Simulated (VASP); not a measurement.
# ZnO (Fm-3m) in VASP: notebook

Aim: see how the results for ZnO move with the level of theory and the settings. Levels: PBEsol, LDA. Tasks: single point.

Program: VASP 6.6.1. These are calculated values, not measurements. Logs are shortened: lines on timing, memory, paths and dates and some standing lists are left out, and cuts for length are marked.

### 1 The cell of the first run

Symmetry: Fm-3m, No. 225, cubic system. Conventional cell: a = 4.339 Å, b = 4.339 Å, c = 4.339 Å, α = 90.00°, β = 90.00°, γ = 90.00°. Zn (site symmetry m-3m) has 6 O at 2.17 Å within 2.9 Å. Within 2.9 Å of O (site symmetry m-3m) lie 6 Zn at 2.17 Å.

### 2 Single point, PBEsol

File INCAR:

```
SYSTEM = ZnO
PREC = Accurate
ENCUT = 600
EDIFF = 1E-6
ISMEAR = 0
SIGMA = 0.1
LREAL = .FALSE.
LASPH = .TRUE.
NELM = 120
ALGO = Normal
ISIF = 2
LWAVE = .FALSE.
LCHARG = .FALSE.
GGA = PS
NBANDS = 16
GGA_COMPAT = .FALSE.
```

File KPOINTS:

```
Automatic mesh
0
G
  8 8 8
  0 0 0
```

File POSCAR:

```
ZnO
1.0
    0.0000000000      2.1694420000      2.1694420000
    2.1694420000      0.0000000000      2.1694420000
    2.1694420000      2.1694420000      0.0000000000
Zn O
1 1
Direct
    0.0000000000      0.0000000000      0.0000000000
    0.5000000000      0.5000000000      0.5000000000
```

Potentials or basis: VASP PAW PBE potentials, release 64 (Zn, O).

The run is started by

```sh
cat potpaw_PBE.64/Zn/POTCAR potpaw_PBE.64/O/POTCAR > POTCAR
mpirun -np 1 vasp_std > vasp.out
```

OUTCAR:

```text
SYSTEM = ZnO
   PREC = Accurate
   ENCUT = 600
   EDIFF = 1E-6
   ISMEAR = 0
   LREAL = .FALSE.
   LASPH = .TRUE.
   NELM = 120
   ISIF = 2
   GGA = PS

 ion  position               nearest neighbor table
   1  0.000  0.000  0.000-   2 2.17   2 2.17   2 2.17   2 2.17   2 2.17   2 2.17
   2  0.500  0.500  0.500-   1 2.17   1 2.17   1 2.17   1 2.17   1 2.17   1 2.17

  LATTYP: Found a face centered cubic cell.
 ALAT       =     4.3388840000

  Lattice vectors:

 A1 = (   0.0000000000,   2.1694420000,   2.1694420000)
 A2 = (   2.1694420000,   0.0000000000,   2.1694420000)
 A3 = (   2.1694420000,   2.1694420000,   0.0000000000)

Analysis of symmetry for initial positions (statically):
=====================================================================
 Subroutine PRICEL returns:
 Original cell was already a primitive cell.

 Routine SETGRP: Setting up the symmetry group for a
 face centered cubic supercell.

 Subroutine GETGRP returns: Found 48 space group operations
 (whereof 48 operations were pure point group operations)
 out of a pool of 48 trial point group operations.

The static configuration has the point symmetry O_h .

Analysis of symmetry for dynamics (positions and initial velocities):
=====================================================================
 Subroutine PRICEL returns:
 Original cell was already a primitive cell.

 Routine SETGRP: Setting up the symmetry group for a
 face centered cubic supercell.

 Subroutine GETGRP returns: Found 48 space group operations
 (whereof 48 operations were pure point group operations)
 out of a pool of 48 trial point group operations.

The dynamic configuration has the point symmetry O_h .

 Subroutine INISYM returns: Found 48 space group operations
 (whereof 48 operations are pure point group operations),
 and found     1 'primitive' translations

----------------------------------------------------------------------------------------

                                     Primitive cell

  volume of cell :      20.4209

  direct lattice vectors                    reciprocal lattice vectors
     0.000000000  2.169442000  2.169442000    -0.230474011  0.230474011  0.230474011
     2.169442000  0.000000000  2.169442000     0.230474011 -0.230474011  0.230474011
     2.169442000  2.169442000  0.000000000     0.230474011  0.230474011 -0.230474011

  length of vectors
     3.068054299  3.068054299  3.068054299     0.399192697  0.399192697  0.399192697

  position of ions in fractional coordinates (direct lattice)
     0.000000000  0.000000000  0.000000000
     0.500000000  0.500000000  0.500000000

  ion indices of the primitive-cell ions
   primitive index   ion index
                 1           1
                 2           2

----------------------------------------------------------------------------------------

 KPOINTS: Automatic mesh

Automatic generation of k-mesh.
 Grid dimensions read from file:
 generate k-points for:    8    8    8

 Generating k-lattice:

  Cartesian coordinates                     Fractional coordinates (reciprocal lattice)
    -0.028809251  0.028809251  0.028809251     0.125000000  0.000000000  0.000000000
     0.028809251 -0.028809251  0.028809251     0.000000000  0.125000000  0.000000000
     0.028809251  0.028809251 -0.028809251     0.000000000  0.000000000  0.125000000

  Length of vectors
     0.049899087  0.049899087  0.049899087

  Shift w.r.t. Gamma in fractional coordinates (k-lattice)
     0.000000000  0.000000000  0.000000000

 Subroutine IBZKPT returns following result:
 ===========================================

 Found     29 irreducible k-points:

 Following reciprocal coordinates:
            Coordinates               Weight
  0.000000  0.000000  0.000000      1.000000
  0.125000  0.000000  0.000000      8.000000
  0.250000  0.000000  0.000000      8.000000
  0.375000  0.000000  0.000000      8.000000
  0.500000  0.000000  0.000000      4.000000
  0.125000  0.125000  0.000000      6.000000
[... 16 lines left out ...]
  0.500000  0.250000  0.125000     48.000000
 -0.375000  0.250000  0.125000     24.000000
 [... further k-points ...]
   k-points           NKPTS =     29   k-points in BZ     NKDIM =     29   number of bands    NBANDS=     16
   number of dos      NEDOS =    301   number of ions     NIONS =      2
   total plane-waves  NPLWV =  21952
   dimension x,y,z NGX =    28 NGY =   28 NGZ =   28
   dimension x,y,z NGXF=    56 NGYF=   56 NGZF=   56
   ions per type =               1   1
   NGX,Y,Z   is equivalent  to a cutoff of  15.17, 15.17, 15.17 a.u.
   NGXF,Y,Z  is equivalent  to a cutoff of  30.34, 30.34, 30.34 a.u.
 SYSTEM =  ZnO
   PREC   = accura    normal or accurate (medium, high low for compatibility)
   ISTART =      0    job   : 0-new  1-cont  2-samecut
   ICHARG =      2    charge: 1-file 2-atom 10-const
   ISPIN  =      1    spin polarized calculation?
   LNONCOLLINEAR =      F non collinear calculations
   LSORBIT =      F    spin-orbit coupling
   LASPH  =      T    aspherical Exc in radial PAW
   ENCUT  =  600.0 eV  44.10 Ry    6.64 a.u.   6.13  6.13  6.13*2*pi/ulx,y,z
   NELM   =    120;   NELMIN=  2; NELMDL= -5     # of ELM steps
   EDIFF  = 0.1E-05   stopping-criterion for ELM
   LREAL  =      F    real-space projection
[... 7 lines left out ...]
   TEBEG  =    0.0;   TEEND  =   0.0 temperature during run
   PSTRESS=    0.0 pullay stress
   NELECT =      18.0000    total number of electrons
   NUPDOWN=      -1.0000    fix difference up-down
   EMIN   =  10.00;   EMAX   =-10.00  energy-range for DOS
   EFERMI =   0.00;   METHOD = LEGACY
   ISMEAR =     0;   SIGMA  =   0.10  broadening in eV -4-tet -1-fermi 0-gaus
   EFERMI_NEDOS =   21; number of points for ismear=-14 and -15
   IALGO  =     38    algorithm
   IMIX   =      4    mixing-type and parameters
     AMIX     =   0.40;   BMIX     =  1.00
     AMIX_MAG =   1.60;   BMIX_MAG =  1.00
  volume/ion in A,a.u.               =      10.21        68.90
  Fermi-wavevector in a.u.,A,eV,Ry     =   1.569667  2.966241 33.522790  2.463856
  Thomas-Fermi vector in A             =   2.671516
   LORBIT       =      0    0 simple, 1 ext, 2 COOP (PROOUT), +10 PAW based schemes
   GGA     = PS    functional components
   LHFCALC =     F    Hartree Fock is set to
   AEXX    =    0.0000 exact exchange contribution
   IVDW    =     0    specifies the selected vdW correction
   LEPSILON=     F    determine dielectric tensor
   LRPA    =     F    only Hartree local field effects (RPA)
 non-spin polarized calculation
 Gauss-broadening in eV      SIGMA  =   0.10
  energy-cutoff  :      600.00
  volume of cell :       20.42
 maximum number of plane-waves:       701
 NGX is ok and might be reduce to    28
   NGX = 13   NGY = 13   NGZ = 13

 number of electron      18.0000004 magnetization

 Free energy of the ion-electron system (eV)
  ---------------------------------------------------
  ext. energy  EPLUGINS =         0.00000000
  ---------------------------------------------------
  free energy    TOTEN  =        -9.46598454 eV

  energy without entropy =       -9.46598449  energy(sigma->0) =       -9.46598452

 E-fermi :   2.4939     XC(G=0): -12.3110

 val. band max:        2.1711042854   @ k =   0.5000   0.0000   0.0000
 cond. band min:       2.7836771851   @ k =   0.0000   0.0000   0.0000
 fundamental gap:      0.6125728997
 Fermi energy:         2.4938582833

 k-point     1 :       0.0000    0.0000    0.0000
  band No.  band energies     occupation
      1     -16.0158      2.00000
      2      -2.6168      2.00000
      3      -2.6168      2.00000
      4      -2.6168      2.00000
      5      -2.4170      2.00000
      6      -2.4170      2.00000
[... 8 lines left out ...]
     15      20.8802      0.00000
     16      20.8802      0.00000

 k-point     2 :       0.1250    0.0000    0.0000
  band No.  band energies     occupation
      1     -15.8544      2.00000
      2      -2.7387      2.00000
      3      -2.6650      2.00000
      4      -2.6650      2.00000
      5      -2.5060      2.00000
      6      -2.5060      2.00000
[... 8 lines left out ...]
     15      21.3137      0.00000
     16      21.3137      0.00000

 k-point     3 :       0.2500    0.0000    0.0000
  band No.  band energies     occupation
      1     -15.4329      2.00000
      2      -3.4150      2.00000
      3      -3.0258      2.00000
      4      -3.0258      2.00000
      5      -2.4050      2.00000
      6      -2.4050      2.00000
[... 8 lines left out ...]
     15      22.6526      0.00000
     16      22.6526      0.00000

 k-point     4 :       0.3750    0.0000    0.0000
  band No.  band energies     occupation
      1     -14.9535      2.00000
      2      -4.4705      2.00000
      3      -3.3484      2.00000
      4      -3.3484      2.00000
      5      -2.2767      2.00000
      6      -2.2767      2.00000
[... 8 lines left out ...]
     15      24.6441      0.00000
     16      24.6441      0.00000

 k-point     5 :       0.5000    0.0000    0.0000
  band No.  band energies     occupation
      1     -14.7323      2.00000
      2      -4.9418      2.00000
      3      -3.4701      2.00000
      4      -3.4701      2.00000
      5      -2.2220      2.00000
      6      -2.2220      2.00000
[... 8 lines left out ...]
     15      26.0875      0.00000
     16      26.0875      0.00000

 k-point     6 :       0.1250    0.1250    0.0000
  band No.  band energies     occupation
      1     -15.8046      2.00000
      2      -2.8850      2.00000
      3      -2.6746      2.00000
      4      -2.6112      2.00000
      5      -2.6112      2.00000
      6      -2.3895      2.00000
[... 8 lines left out ...]
     15      23.8515      0.00000
     16      23.8515      0.00000
[... 267 lines left out ...]
 k-point    21 :       0.5000    0.5000    0.0000
  band No.  band energies     occupation
      1     -14.6169      2.00000
      2      -3.1487      2.00000
      3      -3.0143      2.00000
      4      -2.2286      2.00000
      5      -2.1170      2.00000
      6      -2.1170      2.00000
[... 8 lines left out ...]
     15      27.9848      0.00000
     16      32.6367      0.00000

 k-point    22 :       0.3750    0.2500    0.1250
  band No.  band energies     occupation
      1     -15.1508      2.00000
      2      -3.8020      2.00000
      3      -3.0108      2.00000
      4      -2.9596      2.00000
      5      -2.4440      2.00000
      6      -2.2388      2.00000
[... 8 lines left out ...]
     15      25.6679      0.00000
     16      25.8964      0.00000

 k-point    23 :       0.5000    0.2500    0.1250
  band No.  band energies     occupation
      1     -14.7918      2.00000
      2      -4.1346      2.00000
      3      -3.2946      2.00000
      4      -3.1345      2.00000
      5      -2.3301      2.00000
      6      -2.1845      2.00000
[... 8 lines left out ...]
     15      24.8514      0.00000
     16      27.0039      0.00000

 k-point    24 :      -0.3750    0.2500    0.1250
  band No.  band energies     occupation
      1     -14.6327      2.00000
      2      -4.2811      2.00000
      3      -3.3554      2.00000
      4      -3.2803      2.00000
      5      -2.2392      2.00000
      6      -2.2179      2.00000
[... 8 lines left out ...]
     15      23.1385      0.00000
     16      27.7753      0.00000

 [... further k-points ...]
[... 5 lines left out ...]
  --------------------------------------------------------------------------------------
  -------------------------------------------------------------------------------------
  Total       -1.0005959     -1.0005959     -1.0005959     -0.0000000      0.0000000     -0.0000000
  in kB      -78.5046118    -78.5046118    -78.5046118     -0.0000000      0.0000000     -0.0000000
  external PRESSURE =     -78.5046118 kB  Pullay stress =       0.0000000 kB

 VOLUME and BASIS-vectors are now :
 -----------------------------------------------------------------------------
  energy-cutoff  :      600.00
  volume of cell :       20.42
      direct lattice vectors                 reciprocal lattice vectors
     0.000000000  2.169442000  2.169442000    -0.230474011  0.230474011  0.230474011
     2.169442000  0.000000000  2.169442000     0.230474011 -0.230474011  0.230474011
     2.169442000  2.169442000  0.000000000     0.230474011  0.230474011 -0.230474011

 POSITION                                       TOTAL-FORCE (eV/Angst)
 -----------------------------------------------------------------------------------
      0.00000      0.00000      0.00000         0.000000     -0.000000      0.000000
      2.16944      2.16944      2.16944        -0.000000      0.000000     -0.000000
 -----------------------------------------------------------------------------------
    total drift:                                0.000000      0.000000      0.000000

  FREE ENERGIE OF THE ION-ELECTRON SYSTEM (eV)
  ---------------------------------------------------
  free  energy   TOTEN  =        -9.4659845448 eV

  energy  without entropy=       -9.4659844925  energy(sigma->0) =       -9.46598452
```

Run time: 8.3 s. Hardware: 1 thread of Intel Xeon 6975P-C (Granite Rapids), shared host; peak memory 0.15 GiB.

Results:

* Free energy: -9.4660 eV
* Pressure: -7.9 GPa
* Band gap on the k mesh: 0.61 eV, indirect (least direct gap 1.85 eV)

Levels at points of the mesh, in eV from the valence-band top:
```tsv
k point	band 6	band 7	band 8	band 9	band 10	band 11	band 12	band 13
(0.00, 0.00, 0.00)	-4.59	-1.24	-1.24	-1.24	0.61	17.57	17.57	17.57
(0.50, 0.00, 0.00)	-4.39	-3.58	0.00	0.00	5.22	8.67	12.45	12.45
(0.50, 0.50, 0.00)	-4.29	-4.01	-2.62	-2.62	3.93	10.30	11.00	14.87
```

Caveat: the PAW data sets were made with another functional, which shifts forces and pressure a little. A k mesh can miss the band edges.

### 3 Single point, PBEsol (strained)

File INCAR:

```
SYSTEM = ZnO
  PREC = Accurate
  ENCUT = 600
  EDIFF = 1E-6
  ISMEAR = 0
  SIGMA = 0.05
  LREAL = .FALSE.
  LASPH = .TRUE.
  NELM = 120
  ALGO = Normal
  ISIF = 2
  LWAVE = .FALSE.
  LCHARG = .FALSE.
  GGA = PS
  NBANDS = 16
  GGA_COMPAT = .FALSE.
```

File KPOINTS:

```
regular mesh
0
G
  14 14 14
  0 0 0
```

File POSCAR:

```
ZnO
1.0
    0.0000000000      2.1197183894      2.1197183894
    2.1197183894      0.0000000000      2.1197183894
    2.1197183894      2.1197183894      0.0000000000
Zn O
1 1
Direct
    0.0000000000      0.0000000000      0.0000000000
    0.5000000000      0.5000000000      0.5000000000
```

Potentials or basis: VASP PAW PBE potentials, release 64 (Zn, O).

The run is started by

```sh
cat potpaw_PBE.64/Zn/POTCAR potpaw_PBE.64/O/POTCAR > POTCAR
mpirun -np 1 vasp_std > vasp.out
```

Wall time 16 s (1 thread of Intel Xeon Platinum 8488C (Sapphire Rapids), shared host); peak memory 0.16 GiB.

It converged, with:

```yaml
Free_energy: -9.4802 eV
Pressure: 4.6 GPa
Band_gap_on_the_k_mesh: 0.93 eV, indirect (least direct gap 2.43 eV)
```

Levels at points of the mesh, in eV from the valence-band top:
| k point | band 7 | band 8 | band 9 | band 10 | band 11 | band 12 |
| --- | --- | --- | --- | --- | --- | --- |
| (0.00, 0.00, 0.00) | -1.50 | -1.50 | -1.50 | 0.93 | 17.97 | 17.97 |
| (0.50, 0.00, 0.00) | -3.64 | 0.00 | 0.00 | 5.31 | 9.27 | 12.80 |
| (0.50, 0.50, 0.00) | -3.98 | -3.01 | -3.01 | 4.23 | 10.72 | 11.13 |

Caveat: the cell differs from its parent crystal (strained); the PAW data sets were made with another functional, which shifts forces and pressure a little. A k mesh can miss the band edges.

(Part 1 of 2 ends here.)
